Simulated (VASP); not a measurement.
**Pt: relaxation of cell and atoms with PBE-based screened hybrid with 25 % exact exchange**

Crystal: Pt.

```
CELL_PARAMETERS angstrom
-1.58422 1.58422 1.58422
1.58422 -1.58422 1.58422
1.58422 1.58422 -1.58422
ATOMIC_POSITIONS crystal
Pt 0.00000 0.00000 0.00000
```

This isn't the form of Pt at room conditions, which is fcc.

| Item | Value |
| --- | --- |
| Program | VASP 6.6.1 |
| Task | relaxation of cell and atoms |
| Functional | PBE-based screened hybrid with 25 % exact exchange |
| Potentials or basis | VASP PAW PBE potentials, release 64 (Pt) |
| Cutoff | 600 eV |
| k mesh | 6 × 6 × 6 |
| Occupations | fermi-dirac, width 0.05 eV |
| Spin | no spin polarisation |
| Dipole correction | no |
| Grid for exact exchange (PRECFOCK) | Normal |
| Share of exact exchange | 0.25 |
| Further INCAR settings | ALGO = Normal; EDIFF = 1e-06; IBRION = 2; EDIFFG = -0.01; NSW = 60; ISIF = 3 |
| Screening parameter | 0.3 1/Å |

| Property | Result |
| --- | --- |
| Relaxed volume | 15.39 Å³/atom |
| Relaxed cell | a = 2.714 Å, b = 2.714 Å, c = 2.714 Å, α = 109.47°, β = 109.47°, γ = 109.47° |
| Space group after relaxing (to 0.1 Å) | Im-3m (No. 229) |
| Energy gained by relaxing | 13.1 meV/atom |
| Ionic steps | 4 |
| Pressure after relaxing | -0.1 GPa |
| Band gap on the k mesh | zero (bands 5 and 6 overlap by 2.68 eV) |

Step by step:
```
step  energy change (eV)  largest force (eV/Å)  pressure (GPa)  volume (Å³)
   1              0.0000                0.0000           -7.91        15.90
   2              0.0822                0.0000           27.21        14.16
   3             -0.0131                0.0000           -0.24        15.41
   4             -0.0131                0.0000           -0.05        15.39
```

Final structure:
```
Pt
1.0
    -1.56707    1.56707    1.56707
     1.56707   -1.56707    1.56707
     1.56707    1.56707   -1.56707
Pt
1
Direct
  0.00000 0.00000 0.00000
```

Levels at points of the mesh, in eV from the Fermi level:
```tsv
k point	band 3	band 4	band 5	band 6	band 7	band 8
(0.00, 0.00, 0.00)	-3.83	-3.83	-1.30	-1.30	18.59	18.59
(0.50, 0.00, 0.00)	-1.38	-0.85	0.70	1.53	7.84	14.62
(0.50, 0.50, 0.50)	0.95	0.95	0.95	8.88	8.88	8.88
```

It took 53 min on 1 thread of Oxide Virtual Turin-like Processor, with other jobs on the host, peak memory 0.23 GiB.

Caveat: the k points lie up to 0.47 Å⁻¹ apart in the final cell, too coarse for converged energies and pressures of a metal; the PAW data sets were made with another functional, which shifts forces and pressure a little; spin-orbit coupling is left out, which moves the levels of the heavy elements.
